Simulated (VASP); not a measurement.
# Nb3Te2Mo (P-4m2) in VASP: single point with PBE

Aim: the single point of Nb3Te2Mo with PBE.

All numbers are computed with VASP 6.6.1; they aren't measurements. Logs are shortened: lines on timing, memory, paths and dates and some standing lists are left out, and cuts for length are marked.

**1. The cell of the first run**

Symmetry: P-4m2, No. 115, tetragonal system. The conventional cell has a = 3.985 Å, b = 3.985 Å, c = 7.294 Å, α = 90.00°, β = 90.00°, γ = 90.00°. Within 3.8 Å of Nb (site symmetry 2mm) lie 5 Te at 2.81 to 2.84 Å and 6 Nb at 3.12 to 3.75 Å and 2 Mo at 3.12 Å. Within 3.7 Å of Nb (site symmetry -4m2) lie 4 Mo at 2.82 Å and 4 Te at 2.88 Å and 4 Nb at 3.12 Å. Within 3.7 Å of Te (site symmetry 2mm) lie 7 Nb at 2.81 to 2.88 Å and 2 Mo at 2.88 Å. Mo (site symmetry -4m2) has 8 Nb at 2.82 to 3.12 Å and 4 Te at 2.88 Å within 3.7 Å.

**2. Single point, PBE**

INCAR reads:

```
  ALGO = Normal
  EDIFF = 1E-6
  ENCUT = 500
  GGA = PE
  GGA_COMPAT = F
  ISIF = 2
  ISMEAR = 0
  LASPH = T
  LCHARG = F
  LREAL = F
  LWAVE = F
  NBANDS = 42
  NELM = 120
  PREC = Accurate
  SIGMA = 0.2
```

KPOINTS reads:

```
k-points
0
Gamma
  4 4 2
```

POSCAR reads:

```
Nb3Te2Mo
1.0
    3.9846986200      0.0000000000      0.0000000000
    0.0000000000      3.9846986200      0.0000000000
    0.0000000000      0.0000000000      7.2941327080
Nb Te Mo
3 2 1
Direct
    0.5000000000      0.0000000000      0.6699852925
    0.5000000000      0.5000000000      0.0000000000
    0.0000000000      0.5000000000      0.3300147075
    0.0000000000      0.5000000000      0.7152847555
    0.5000000000      0.0000000000      0.2847152445
    0.0000000000      0.0000000000      0.0000000000
```

Potentials or basis: VASP PAW PBE potentials, release 64 (Nb_sv, Te, Mo_sv).

Command:

```sh
cat potpaw_PBE.64/Nb_sv/POTCAR potpaw_PBE.64/Te/POTCAR potpaw_PBE.64/Mo_sv/POTCAR > POTCAR
mpirun -np 1 vasp_std > vasp.out
```

OUTCAR:

```text
EDIFF = 1E-6
   ENCUT = 500
   GGA = PE
   ISIF = 2
   ISMEAR = 0
   LASPH = T
   LREAL = F
   NELM = 120
   PREC = Accurate

 ion  position               nearest neighbor table
   1  0.500  0.000  0.670-   5 2.81   4 2.84   4 2.84   4 2.84   4 2.84   6 3.12   6 3.12
   2  0.500  0.500  0.000-   6 2.82   6 2.82   6 2.82   6 2.82   5 2.88   4 2.88   4 2.88   5 2.88

   3  0.000  0.500  0.330-   4 2.81   5 2.84   5 2.84   5 2.84   5 2.84   6 3.12   6 3.12
   4  0.000  0.500  0.715-   3 2.81   1 2.84   1 2.84   1 2.84   1 2.84   6 2.88   6 2.88   2 2.88
                             2 2.88
   5  0.500  0.000  0.285-   1 2.81   3 2.84   3 2.84   3 2.84   3 2.84   2 2.88   6 2.88   6 2.88
                             2 2.88
   6  0.000  0.000  0.000-   2 2.82   2 2.82   2 2.82   2 2.82   4 2.88   5 2.88   5 2.88   4 2.88
                             1 3.12   1 3.12   3 3.12   3 3.12

  LATTYP: Found a simple tetragonal cell.
 ALAT       =     3.9846986200
 C/A-ratio  =     1.8305356072

  Lattice vectors:

 A1 = (   3.9846986200,   0.0000000000,   0.0000000000)
 A2 = (   0.0000000000,   3.9846986200,   0.0000000000)
 A3 = (   0.0000000000,   0.0000000000,   7.2941327080)

Analysis of symmetry for initial positions (statically):
=====================================================================
 Subroutine PRICEL returns:
 Original cell was already a primitive cell.

 Routine SETGRP: Setting up the symmetry group for a
 simple tetragonal supercell.

 Subroutine GETGRP returns: Found  8 space group operations
 (whereof  8 operations were pure point group operations)
 out of a pool of 16 trial point group operations.

The static configuration has the point symmetry D_2d.

Analysis of symmetry for dynamics (positions and initial velocities):
=====================================================================
 Subroutine PRICEL returns:
 Original cell was already a primitive cell.

 Routine SETGRP: Setting up the symmetry group for a
 simple tetragonal supercell.

 Subroutine GETGRP returns: Found  8 space group operations
 (whereof  8 operations were pure point group operations)
 out of a pool of 16 trial point group operations.

The dynamic configuration has the point symmetry D_2d.

 Subroutine INISYM returns: Found  8 space group operations
 (whereof  8 operations are pure point group operations),
 and found     1 'primitive' translations

----------------------------------------------------------------------------------------

                                     Primitive cell

  volume of cell :     115.8149

  direct lattice vectors                    reciprocal lattice vectors
     3.984698620  0.000000000  0.000000000     0.250960009  0.000000000  0.000000000
     0.000000000  3.984698620  0.000000000     0.000000000  0.250960009  0.000000000
     0.000000000  0.000000000  7.294132708     0.000000000  0.000000000  0.137096491

  length of vectors
     3.984698620  3.984698620  7.294132708     0.250960009  0.250960009  0.137096491

  position of ions in fractional coordinates (direct lattice)
     0.500000000  0.000000000  0.669985293
     0.500000000  0.500000000  0.000000000
     0.000000000  0.500000000  0.330014707
     0.000000000  0.500000000  0.715284756
     0.500000000  0.000000000  0.284715244
     0.000000000  0.000000000  0.000000000

  ion indices of the primitive-cell ions
   primitive index   ion index
                 1           1
                 2           2
                 3           3
                 4           4
                 5           5
                 6           6

----------------------------------------------------------------------------------------

 KPOINTS: k-points

Automatic generation of k-mesh.
 Grid dimensions read from file:
 generate k-points for:    4    4    2

 Generating k-lattice:

  Cartesian coordinates                     Fractional coordinates (reciprocal lattice)
     0.062740002  0.000000000  0.000000000     0.250000000  0.000000000  0.000000000
     0.000000000  0.062740002  0.000000000     0.000000000  0.250000000  0.000000000
     0.000000000  0.000000000  0.068548246     0.000000000  0.000000000  0.500000000

  Length of vectors
     0.062740002  0.062740002  0.068548246

  Shift w.r.t. Gamma in fractional coordinates (k-lattice)
     0.000000000  0.000000000  0.000000000

 Subroutine IBZKPT returns following result:
 ===========================================

 Found     12 irreducible k-points:

 Following reciprocal coordinates:
            Coordinates               Weight
  0.000000  0.000000  0.000000      1.000000
  0.250000  0.000000  0.000000      4.000000
  0.500000  0.000000  0.000000      2.000000
  0.250000  0.250000  0.000000      4.000000
  0.500000  0.250000  0.000000      4.000000
  0.500000  0.500000  0.000000      1.000000
  0.000000  0.000000  0.500000      1.000000
  0.250000  0.000000  0.500000      4.000000
  0.500000  0.000000  0.500000      2.000000
  0.250000  0.250000  0.500000      4.000000
  0.500000  0.250000  0.500000      4.000000
  0.500000  0.500000  0.500000      1.000000
   k-points           NKPTS =     12   k-points in BZ     NKDIM =     12   number of bands    NBANDS=     42
   number of dos      NEDOS =    301   number of ions     NIONS =      6
   total plane-waves  NPLWV =  48600
   dimension x,y,z NGX =    30 NGY =   30 NGZ =   54
   dimension x,y,z NGXF=    60 NGYF=   60 NGZF=  108
   ions per type =               3   2   1
   NGX,Y,Z   is equivalent  to a cutoff of  12.52, 12.52, 12.31 a.u.
   NGXF,Y,Z  is equivalent  to a cutoff of  25.03, 25.03, 24.62 a.u.
 SYSTEM =  unknown system
   PREC   = accura    normal or accurate (medium, high low for compatibility)
   ISTART =      0    job   : 0-new  1-cont  2-samecut
   ICHARG =      2    charge: 1-file 2-atom 10-const
   ISPIN  =      1    spin polarized calculation?
   LNONCOLLINEAR =      F non collinear calculations
   LSORBIT =      F    spin-orbit coupling
   LASPH  =      T    aspherical Exc in radial PAW
   ENCUT  =  500.0 eV  36.75 Ry    6.06 a.u.   7.27  7.27 13.30*2*pi/ulx,y,z
   NELM   =    120;   NELMIN=  2; NELMDL= -5     # of ELM steps
   EDIFF  = 0.1E-05   stopping-criterion for ELM
   LREAL  =      F    real-space projection
   EDIFFG = 0.1E-04   stopping-criterion for IOM
   NSW    =      0    number of steps for IOM
   IBRION =     -1    ionic relax: 0-MD 1-quasi-New 2-CG
   NFREE  =      0    steps in history (QN), initial steepest desc. (CG)
   ISIF   =      2    stress and relaxation
   ISYM   =      2    0-nonsym 1-usesym 2-fastsym
   POTIM  = 0.5000    time-step for ionic-motion
   TEBEG  =    0.0;   TEEND  =   0.0 temperature during run
   PSTRESS=    0.0 pullay stress
   NELECT =      65.0000    total number of electrons
   NUPDOWN=      -1.0000    fix difference up-down
   EMIN   =  10.00;   EMAX   =-10.00  energy-range for DOS
   EFERMI =   0.00;   METHOD = LEGACY
   ISMEAR =     0;   SIGMA  =   0.20  broadening in eV -4-tet -1-fermi 0-gaus
   EFERMI_NEDOS =   21; number of points for ismear=-14 and -15
   IALGO  =     38    algorithm
   IMIX   =      4    mixing-type and parameters
     AMIX     =   0.40;   BMIX     =  1.00
     AMIX_MAG =   1.60;   BMIX_MAG =  1.00
  volume/ion in A,a.u.               =      19.30       130.26
  Fermi-wavevector in a.u.,A,eV,Ry     =   1.350385  2.551858 24.810779  1.823541
  Thomas-Fermi vector in A             =   2.477894
   LORBIT       =      0    0 simple, 1 ext, 2 COOP (PROOUT), +10 PAW based schemes
   GGA     = PE    functional components
   LHFCALC =     F    Hartree Fock is set to
   AEXX    =    0.0000 exact exchange contribution
   IVDW    =     0    specifies the selected vdW correction
   LEPSILON=     F    determine dielectric tensor
   LRPA    =     F    only Hartree local field effects (RPA)
 non-spin polarized calculation
 Gauss-broadening in eV      SIGMA  =   0.20
  energy-cutoff  :      500.00
  volume of cell :      115.81
 maximum number of plane-waves:      2954
 NGX is ok and might be reduce to    30

 number of electron      65.0000007 magnetization

 Free energy of the ion-electron system (eV)
  ---------------------------------------------------
  ext. energy  EPLUGINS =         0.00000000
  ---------------------------------------------------
  free energy    TOTEN  =       -47.39184935 eV

  energy without entropy =      -47.31547280  energy(sigma->0) =      -47.35366107

 E-fermi :  12.1193     XC(G=0): -11.9930

 val. band max:       12.1152637181   @ k =   0.2500   0.2500   0.5000
 cond. band min:      12.1717408327   @ k =   0.2500   0.2500   0.0000
 fundamental gap:      0.0564771147
 Fermi energy:        12.1192733053

 k-point     1 :       0.0000    0.0000    0.0000
  band No.  band energies     occupation
      1     -48.7302      2.00000
      2     -43.1646      2.00000
      3     -43.1546      2.00000
      4     -42.8845      2.00000
      5     -22.9365      2.00000
      6     -22.8711      2.00000
[... 34 lines left out ...]
     41      14.1362      0.00000
     42      14.1571      0.00000

 k-point     2 :       0.2500    0.0000    0.0000
  band No.  band energies     occupation
      1     -48.7293      2.00000
      2     -43.1621      2.00000
      3     -43.1550      2.00000
      4     -42.8858      2.00000
      5     -22.9338      2.00000
      6     -22.8664      2.00000
[... 34 lines left out ...]
     41      14.4959      0.00000
     42      14.9330      0.00000

 k-point     3 :       0.5000    0.0000    0.0000
  band No.  band energies     occupation
      1     -48.7284      2.00000
      2     -43.1581      2.00000
      3     -43.1568      2.00000
      4     -42.8870      2.00000
      5     -22.9310      2.00000
      6     -22.8616      2.00000
[... 34 lines left out ...]
     41      14.6747      0.00000
     42      14.8219      0.00000

 k-point     4 :       0.2500    0.2500    0.0000
  band No.  band energies     occupation
      1     -48.7286      2.00000
      2     -43.1598      2.00000
      3     -43.1548      2.00000
      4     -42.8862      2.00000
      5     -22.9317      2.00000
      6     -22.8914      2.00000
[... 34 lines left out ...]
     41      14.2651      0.00000
     42      14.5251      0.00000

 k-point     5 :       0.5000    0.2500    0.0000
  band No.  band energies     occupation
      1     -48.7278      2.00000
      2     -43.1565      2.00000
      3     -43.1558      2.00000
      4     -42.8866      2.00000
      5     -22.9294      2.00000
      6     -22.8872      2.00000
[... 34 lines left out ...]
     41      14.4675      0.00000
     42      14.6873      0.00000

 k-point     6 :       0.5000    0.5000    0.0000
  band No.  band energies     occupation
      1     -48.7273      2.00000
      2     -43.1548      2.00000
      3     -43.1548      2.00000
      4     -42.8862      2.00000
      5     -22.9278      2.00000
      6     -22.9125      2.00000
[... 34 lines left out ...]
     41      14.1967      0.00000
     42      14.1982      0.00000

 k-point     7 :       0.0000    0.0000    0.5000
  band No.  band energies     occupation
      1     -48.7302      2.00000
      2     -43.1623      2.00000
      3     -43.1570      2.00000
      4     -42.8845      2.00000
      5     -22.9364      2.00000
      6     -22.8711      2.00000
[... 34 lines left out ...]
     41      15.1228      0.00000
     42      15.1641      0.00000

 k-point     8 :       0.2500    0.0000    0.5000
  band No.  band energies     occupation
      1     -48.7293      2.00000
      2     -43.1604      2.00000
      3     -43.1567      2.00000
      4     -42.8857      2.00000
      5     -22.9337      2.00000
      6     -22.8665      2.00000
[... 34 lines left out ...]
     41      14.9212      0.00000
     42      14.9630      0.00000

 k-point     9 :       0.5000    0.0000    0.5000
  band No.  band energies     occupation
      1     -48.7284      2.00000
      2     -43.1581      2.00000
      3     -43.1568      2.00000
      4     -42.8870      2.00000
      5     -22.9309      2.00000
      6     -22.8617      2.00000
[... 34 lines left out ...]
     41      14.3891      0.00000
     42      14.5306      0.00000

 k-point    10 :       0.2500    0.2500    0.5000
  band No.  band energies     occupation
      1     -48.7286      2.00000
      2     -43.1587      2.00000
      3     -43.1560      2.00000
      4     -42.8862      2.00000
      5     -22.9316      2.00000
      6     -22.8914      2.00000
[... 34 lines left out ...]
     41      14.4129      0.00000
     42      14.7782      0.00000

 k-point    11 :       0.5000    0.2500    0.5000
  band No.  band energies     occupation
      1     -48.7278      2.00000
      2     -43.1565      2.00000
      3     -43.1558      2.00000
      4     -42.8866      2.00000
      5     -22.9294      2.00000
      6     -22.8873      2.00000
[... 34 lines left out ...]
     41      14.8716      0.00000
     42      14.9373      0.00000

 k-point    12 :       0.5000    0.5000    0.5000
  band No.  band energies     occupation
      1     -48.7273      2.00000
      2     -43.1548      2.00000
      3     -43.1548      2.00000
      4     -42.8862      2.00000
      5     -22.9279      2.00000
      6     -22.9126      2.00000
[... 34 lines left out ...]
     41      14.2563      0.00000
     42      14.2593      0.00000

------------------------ aborting loop because EDIFF is reached ----------------------------------------

  FORCE on cell =-STRESS in cart. coord.  units (eV):
  Direction    XX          YY          ZZ          XY          YZ          ZX
  --------------------------------------------------------------------------------------
  -------------------------------------------------------------------------------------
  Total       -0.1318491     -0.1318491     -0.2991344      0.0000000      0.0000000      0.0000000
  in kB       -1.8239924     -1.8239924     -4.1382086      0.0000000      0.0000000      0.0000000
  external PRESSURE =      -2.5953978 kB  Pullay stress =       0.0000000 kB

 VOLUME and BASIS-vectors are now :
 -----------------------------------------------------------------------------
  energy-cutoff  :      500.00
  volume of cell :      115.81
      direct lattice vectors                 reciprocal lattice vectors
     3.984698620  0.000000000  0.000000000     0.250960009  0.000000000  0.000000000
     0.000000000  3.984698620  0.000000000     0.000000000  0.250960009  0.000000000
     0.000000000  0.000000000  7.294132708     0.000000000  0.000000000  0.137096491

 POSITION                                       TOTAL-FORCE (eV/Angst)
 -----------------------------------------------------------------------------------
      1.99235      0.00000      4.88696        -0.000000      0.000000      0.002126
      1.99235      1.99235      0.00000        -0.000000     -0.000000      0.000000
      0.00000      1.99235      2.40717         0.000000      0.000000     -0.002126
      0.00000      1.99235      5.21738        -0.000000      0.000000      0.002732
      1.99235      0.00000      2.07675        -0.000000      0.000000     -0.002732
      0.00000      0.00000      0.00000         0.000000      0.000000      0.000000
 -----------------------------------------------------------------------------------
    total drift:                                0.000000      0.000000      0.000000

  FREE ENERGIE OF THE ION-ELECTRON SYSTEM (eV)
  ---------------------------------------------------
  free  energy   TOTEN  =       -47.3918493476 eV

  energy  without entropy=      -47.3154727958  energy(sigma->0) =      -47.35366107
```

Wall time 72 s (1 thread of Intel Xeon 8481C, shared host); peak memory 0.23 GiB.

Results:

* Free energy: -47.3918 eV
* Pressure: -0.3 GPa
* Band gap on the k mesh: zero (an odd number of electrons rules out a gap without spin polarisation)

Forces in eV/Å, atoms in the order of the input:
```
Nb   0.000  0.000  0.002
Nb   0.000  0.000  0.000
Nb   0.000  0.000 -0.002
Te   0.000  0.000  0.003
Te   0.000  0.000 -0.003
Mo   0.000  0.000  0.000
```

Levels at points of the mesh, in eV from the Fermi level:
| k point | band 31 | band 32 | band 33 | band 34 | band 35 | band 36 |
| --- | --- | --- | --- | --- | --- | --- |
| (0.00, 0.00, 0.00) | -1.13 | -0.67 | -0.28 | -0.22 | 0.66 | 0.66 |
| (0.50, 0.00, 0.00) | -0.25 | -0.18 | -0.17 | 0.13 | 0.49 | 0.88 |
| (0.50, 0.50, 0.00) | -0.08 | 0.19 | 0.19 | 0.52 | 0.64 | 0.64 |
| (0.00, 0.00, 0.50) | -1.76 | -0.90 | -0.15 | -0.03 | 0.28 | 0.28 |
| (0.50, 0.00, 0.50) | -0.55 | -0.24 | -0.20 | 0.11 | 0.65 | 0.95 |
| (0.50, 0.50, 0.50) | 0.16 | 0.40 | 0.40 | 0.63 | 0.63 | 1.00 |

Caveat: the k points lie up to 0.43 Å⁻¹ apart, too coarse for converged energies and pressures of a metal; spin-orbit coupling is left out, which moves the levels of the heavy elements.

The gap in the log of VASP goes by the Fermi energy; the results here count the filled bands.